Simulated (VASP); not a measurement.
ZrB, 2 atoms in the cell. Symmetry: Pmmm, No. 47, orthorhombic system. Conventional cell: a = 2.660 Å, b = 3.127 Å, c = 3.152 Å, α = 90.00°, β = 90.00°, γ = 90.00°. Within 3.4 Å of Zr (site symmetry mmm) lie 8 B at 2.59 Å and 6 Zr at 2.66 to 3.15 Å. Within 3.4 Å of B (site symmetry mmm) lie 8 Zr at 2.59 Å and 6 B at 2.66 to 3.15 Å. 

```yaml
Program: VASP 6.6.1
Task: single point
Functional: revPBE
Dispersion: D3(BJ)
Potentials_or_basis: VASP PAW PBE potentials, release 64 (Zr_sv, B)
Cutoff: 500 eV
k_mesh: 8 × 8 × 9
Occupations: fermi-dirac, width 0.05 eV
Spin: no spin polarisation
Dipole_correction: no
Further_INCAR_settings: ALGO = Normal; EDIFF = 1e-06; NBANDS = 14
```

Potentials or basis: VASP PAW PBE potentials, release 64 (Zr_sv, B).

Command:

```console
$ cat potpaw_PBE.64/Zr_sv/POTCAR potpaw_PBE.64/B/POTCAR > POTCAR
$ mpirun -np 1 vasp_std > vasp.out
```

Hardware: 1 thread of AMD EPYC 7R13 Processor (Zen 3) (shared host).

Estimate the wall time of this run.

Run time: 25 s on 1 thread of AMD EPYC 7R13 Processor (Zen 3), with other jobs on the host, peak memory 0.14 GiB. Counts: scf iterations 12, k points 125.
